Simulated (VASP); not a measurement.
# MoSe2 in VASP: a series of runs

MoSe2 is run at these levels: PBE+D3(BJ); tasks: single point.

Program: VASP 6.6.1. These are calculated values, not measurements. Logs are shortened: lines on timing, memory, paths and dates and some standing lists are left out, and cuts for length are marked.

## 1. The cell of the first run

The cell holds a slab with vacuum, 3 atoms: a = 3.282 Å, b = 3.282 Å, c = 32.683 Å, α = 90.00°, β = 90.00°, γ = 120.00°.

## 2. Single point, PBE+D3(BJ)

Contents of INCAR:

```
SYSTEM = MoSe2
  PREC = Accurate
  ENCUT = 400
  EDIFF = 1E-6
  ISMEAR = 0
  SIGMA = 0.02
  LREAL = .False.
  LASPH = .True.
  NELM = 120
  ALGO = Normal
  ISIF = 2
  LWAVE = .False.
  LCHARG = .False.
  LDIPOL = .True.
  IDIPOL = 3
  DIPOL = 0.5 0.5 0.500
  GGA = PE
  IVDW = 12
  NBANDS = 20
  GGA_COMPAT = .False.
  NELMDL = -8
```

Contents of KPOINTS:

```
Automatic mesh
0
Gamma
  9 9 1
  0 0 0
```

Contents of POSCAR:

```
MoSe2
1.0
    3.2820000000      0.0000000000      0.0000000000
   -1.6410000000      2.8422953752      0.0000000000
    0.0000000000      0.0000000000     32.6832869434
Se Mo
2 1
Direct
    0.3333333333      0.6666666667      0.4478518402
    0.3333333333      0.6666666667      0.5521253181
    0.0000000000      0.0000000000      0.4999876323
```

Potentials or basis: VASP PAW PBE potentials, release 64 (Se, Mo_sv).

On the command line:

```console
$ cat potpaw_PBE.64/Se/POTCAR potpaw_PBE.64/Mo_sv/POTCAR > POTCAR
$ mpirun -np 1 vasp_std > vasp.out
```

OUTCAR:

```text
SYSTEM = MoSe2
   PREC = Accurate
   ENCUT = 400
   EDIFF = 1E-6
   ISMEAR = 0
   LREAL = .False.
   LASPH = .True.
   NELM = 120
   ISIF = 2
   GGA = PE
   IVDW = 12
   NELMDL = -8
 IVDW          = 12

 ion  position               nearest neighbor table
   1  0.333  0.667  0.448-   3 2.55   3 2.55   3 2.55
   2  0.333  0.667  0.552-   3 2.55   3 2.55   3 2.55
   3  0.000  0.000  0.500-   1 2.55   1 2.55   1 2.55   2 2.55   2 2.55   2 2.55

  LATTYP: Found a hexagonal cell.
 ALAT       =     3.2820000000
 C/A-ratio  =     9.9583445897

  Lattice vectors:

 A1 = (   3.2820000000,   0.0000000000,   0.0000000000)
 A2 = (  -1.6410000000,   2.8422953752,   0.0000000000)
 A3 = (   0.0000000000,   0.0000000000,  32.6832869434)

Analysis of symmetry for initial positions (statically):
=====================================================================
 Subroutine PRICEL returns:
 Original cell was already a primitive cell.

 Routine SETGRP: Setting up the symmetry group for a
 hexagonal supercell.

 Subroutine GETGRP returns: Found 12 space group operations
 (whereof  6 operations were pure point group operations)
 out of a pool of 24 trial point group operations.

The static configuration has the point symmetry C_3v.
 The point group associated with its full space group is D_3h.

Analysis of symmetry for dynamics (positions and initial velocities):
=====================================================================
 Subroutine PRICEL returns:
 Original cell was already a primitive cell.

 Routine SETGRP: Setting up the symmetry group for a
 hexagonal supercell.

 Subroutine GETGRP returns: Found 12 space group operations
 (whereof  6 operations were pure point group operations)
 out of a pool of 24 trial point group operations.

The dynamic configuration has the point symmetry C_3v.
 The point group associated with its full space group is D_3h.

 Subroutine INISYM returns: Found 12 space group operations
 (whereof  6 operations are pure point group operations),
 and found     1 'primitive' translations

----------------------------------------------------------------------------------------

                                     Primitive cell

  volume of cell :     304.8832

  direct lattice vectors                    reciprocal lattice vectors
     3.282000000  0.000000000  0.000000000     0.304692261  0.175914159  0.000000000
    -1.641000000  2.842295375  0.000000000     0.000000000  0.351828318  0.000000000
     0.000000000  0.000000000 32.683286943     0.000000000  0.000000000  0.030596678
[... 79 lines left out ...]
   ISIF   =      2    stress and relaxation
   ISYM   =      2    0-nonsym 1-usesym 2-fastsym
   POTIM  = 0.5000    time-step for ionic-motion
   TEBEG  =    0.0;   TEEND  =   0.0 temperature during run
   PSTRESS=    0.0 pullay stress
   NELECT =      26.0000    total number of electrons
   NUPDOWN=      -1.0000    fix difference up-down
   EMIN   =  10.00;   EMAX   =-10.00  energy-range for DOS
   EFERMI =   0.00;   METHOD = LEGACY
   ISMEAR =     0;   SIGMA  =   0.02  broadening in eV -4-tet -1-fermi 0-gaus
   EFERMI_NEDOS =   21; number of points for ismear=-14 and -15
   IALGO  =     38    algorithm
   IMIX   =      4    mixing-type and parameters
     AMIX     =   0.40;   BMIX     =  1.00
     AMIX_MAG =   1.60;   BMIX_MAG =  1.00
  volume/ion in A,a.u.               =     101.63       685.82
  Fermi-wavevector in a.u.,A,eV,Ry     =   0.720590  1.361717  7.064820  0.519250
  Thomas-Fermi vector in A             =   1.810081
   LORBIT       =      0    0 simple, 1 ext, 2 COOP (PROOUT), +10 PAW based schemes
   GGA     = PE    functional components
   LHFCALC =     F    Hartree Fock is set to
   AEXX    =    0.0000 exact exchange contribution
   IVDW    =    12    specifies the selected vdW correction
   LEPSILON=     F    determine dielectric tensor
   LRPA    =     F    only Hartree local field effects (RPA)
 non-spin polarized calculation
 Gauss-broadening in eV      SIGMA  =   0.02
  energy-cutoff  :      400.00
  volume of cell :      304.88
 maximum number of plane-waves:      5615
 NGX is ok and might be reduce to    24
   NGX = 11   NGY = 11   NGZ =107

 dipolmoment           0.000000      0.000000      0.000000 electrons x Angstroem

 number of electron      26.0000010 magnetization

 dipolmoment           0.000000      0.000000     -0.000438 electrons x Angstroem

 Free energy of the ion-electron system (eV)
  ---------------------------------------------------
  ext. energy  EPLUGINS =         0.00000000
  ---------------------------------------------------
  free energy    TOTEN  =       -19.96952707 eV

  energy without entropy =      -19.96952707  energy(sigma->0) =      -19.96952707

 E-fermi :  -2.8504     XC(G=0):  -2.4803

 val. band max:       -2.9840642133   @ k =   0.3333   0.3333   0.0000
 cond. band min:      -1.4391131056   @ k =   0.2222   0.1111   0.0000
 fundamental gap:      1.5449511077
 Fermi energy:        -2.8504164258

 k-point     1 :       0.0000    0.0000    0.0000
  band No.  band energies     occupation
      1     -63.8307      2.00000
      2     -37.9951      2.00000
      3     -37.7913      2.00000
      4     -37.7913      2.00000
      5     -17.2192      2.00000
      6     -16.2922      2.00000
[... 265 lines left out ...]
     19       3.7079      0.00000
     20       5.8677      0.00000

------------------------ aborting loop because EDIFF is reached ----------------------------------------

 vacuum level on the upper side and lower side of the slab       (xc-potential included)        -0.105        -0.096

 Edisp (eV)   -1.03534

 E8    (eV) :    -0.4758

  FORCE on cell =-STRESS in cart. coord.  units (eV):
  Direction    XX          YY          ZZ          XY          YZ          ZX
  --------------------------------------------------------------------------------------
  -------------------------------------------------------------------------------------
  Total      -0.55324    -0.55324    -1.55624     0.00000     0.00000     0.00000
  in kB      -2.90733    -2.90733    -8.17815     0.00000     0.00000     0.00000
  external pressure =       -4.66 kB  Pullay stress =        0.00 kB

 VOLUME and BASIS-vectors are now :
 -----------------------------------------------------------------------------
  energy-cutoff  :      400.00
  volume of cell :      304.88
      direct lattice vectors                 reciprocal lattice vectors
     3.282000000  0.000000000  0.000000000     0.304692261  0.175914159  0.000000000
    -1.641000000  2.842295375  0.000000000     0.000000000  0.351828318  0.000000000
     0.000000000  0.000000000 32.683286943     0.000000000  0.000000000  0.030596678

 POSITION                                       TOTAL-FORCE (eV/Angst)
 -----------------------------------------------------------------------------------
     -0.00000      1.89486     14.63727         0.000000      0.000000      0.420980
     -0.00000      1.89486     18.04527         0.000000      0.000000     -0.420980
      0.00000      0.00000     16.34124        -0.000000     -0.000000      0.000000
 -----------------------------------------------------------------------------------
    total drift:                                0.000000     -0.000000     -0.048911

  FREE ENERGIE OF THE ION-ELECTRON SYSTEM (eV)
  ---------------------------------------------------
  free  energy   TOTEN  =       -21.0048661907 eV

  energy  without entropy=      -21.0048661907  energy(sigma->0) =      -21.00486619

 vacuum level on the upper side and lower side of the slab         2.207         2.217
```

stdout:

```text
POSCAR found type information on POSCAR SeMo
 POSCAR found :  2 types and       3 ions
 scaLAPACK will be used
 LDA part: xc-table for (Slater+PW92), standard interpolation
 POSCAR, INCAR and KPOINTS ok, starting setup
 FFT: planning ... GRIDC
 FFT: planning ... GRID_SOFT
 FFT: planning ... GRID
 WAVECAR not read
 entering main loop
```

Run time: 84 s. Hardware: 1 thread of Intel Xeon Platinum 8259CL at 2.50GHz (Skylake/Cascade Lake), shared host; peak memory 0.37 GiB.

Results:

- Free energy: -21.0049 eV
- Largest force: 0.421 eV/Å
- Band gap on the k mesh: 1.54 eV (least direct gap 1.59 eV)
- Dispersion energy per atom: -0.345 eV

Forces in eV/Å, atoms in the order of the input:
```
Se   0.000  0.000  0.421
Se   0.000  0.000 -0.421
Mo   0.000  0.000  0.000
```

Levels at points of the mesh, in eV from the valence-band top:
```tsv
k point	band 11	band 12	band 13	band 14	band 15	band 16
(0.00, 0.00, 0.00)	-1.02	-1.02	-0.46	2.88	2.88	3.06
```

## 3. Single point, PBE+D3(BJ)

Contents of INCAR:

```
PREC = Accurate
ENCUT = 400
EDIFF = 1E-6
ISMEAR = 0
SIGMA = 0.02
LREAL = False
LASPH = True
NELM = 120
ALGO = Normal
ISIF = 2
LWAVE = False
LCHARG = False
LDIPOL = True
IDIPOL = 3
DIPOL = 0.5 0.5 0.500
GGA = PE
IVDW = 12
NBANDS = 20
GGA_COMPAT = False
NELMDL = -8
```

Contents of KPOINTS:

```
regular mesh
0
Gamma
  9 9 1
```

Contents of POSCAR:

```
MoSe2
1.0
    3.2820000000      0.0000000000      0.0000000000
   -1.6410000000      2.8422953752      0.0000000000
    0.0000000000      0.0000000000     32.6832869434
Se Mo
2 1
Direct
    0.3333333333      0.6666666667      0.4460772329
    0.3333333333      0.6666666667      0.5538999254
    0.0000000000      0.0000000000      0.4999876001
```

Potentials or basis: VASP PAW PBE potentials, release 64 (Se, Mo_sv).

On the command line:

```console
$ cat potpaw_PBE.64/Se/POTCAR potpaw_PBE.64/Mo_sv/POTCAR > POTCAR
$ mpirun -np 1 vasp_std > vasp.out
```

Run time: 84 s. Hardware: 1 thread of Intel Xeon Platinum 8259CL at 2.50GHz (Skylake/Cascade Lake), shared host; peak memory 0.37 GiB.

Results (log left out):

- Free energy: -20.9073 eV
- Largest force: 1.238 eV/Å
- Band gap on the k mesh: 1.35 eV (least direct gap 1.64 eV)
- Dispersion energy per atom: -0.341 eV

Forces in eV/Å, atoms in the order of the input:
```
Se   0.000  0.000  1.238
Se   0.000  0.000 -1.238
Mo   0.000  0.000  0.000
```

Levels at points of the mesh, in eV from the valence-band top:
| k point | band 11 | band 12 | band 13 | band 14 | band 15 | band 16 |
| --- | --- | --- | --- | --- | --- | --- |
| (0.00, 0.00, 0.00) | -0.85 | -0.85 | -0.64 | 2.81 | 2.81 | 2.89 |
